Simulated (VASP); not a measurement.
A run of VASP 6.6.1 is set up as follows.

File INCAR:

```
ALGO     = Normal         # electronic algorithm
EDIFF    = 1E-6           # SCF threshold, eV
ENCUT    = 600            # plane-wave cutoff, eV
GGA      = CA             # functional
GGA_COMPAT= False        
ISIF     = 2              # what is computed and relaxed
ISMEAR   = 0              # smearing method
LASPH    = True           # aspherical terms in the spheres
LCHARG   = True           # write CHGCAR
LELF     = True           # ELF
LREAL    = False          # projectors in reciprocal space
LVHAR    = True         
LWAVE    = False          # write WAVECAR
NBANDS   = 11             # bands
NELM     = 120            # most SCF steps
PREC     = Accurate       # precision mode
SIGMA    = 0.02           # smearing width, eV
```

File KPOINTS:

```
k-points
0
Gamma
  10 10 10
```

Contents of POSCAR:

```
MgSe
1.0
    0.0000000000      2.6958606122      2.6958606122
    2.6958606122      0.0000000000      2.6958606122
    2.6958606122      2.6958606122      0.0000000000
Mg Se
1 1
Direct
    0.0000000000      0.0000000000      0.0000000000
    0.5000000000      0.5000000000      0.5000000000
```

Potentials or basis: VASP PAW LDA potentials, release 64 (Mg, Se).

Launch:

```console
$ cat potpaw_LDA.64/Mg/POTCAR potpaw_LDA.64/Se/POTCAR > POTCAR
$ mpirun -np 1 vasp_std > vasp.out
```

Q: Estimate the pressure.

A: -0.3 GPa.

Q: Estimate the band gap on the k mesh.

A: 1.70 eV (least direct gap 2.62 eV).

A k mesh can miss the band edges.

Run time: the LDA single point behind this (2 atoms in its input) took 33 s (wall time) on one MPI rank of Intel Xeon Platinum 8259CL (Skylake/Cascade Lake). The host was shared, so the time is rough.
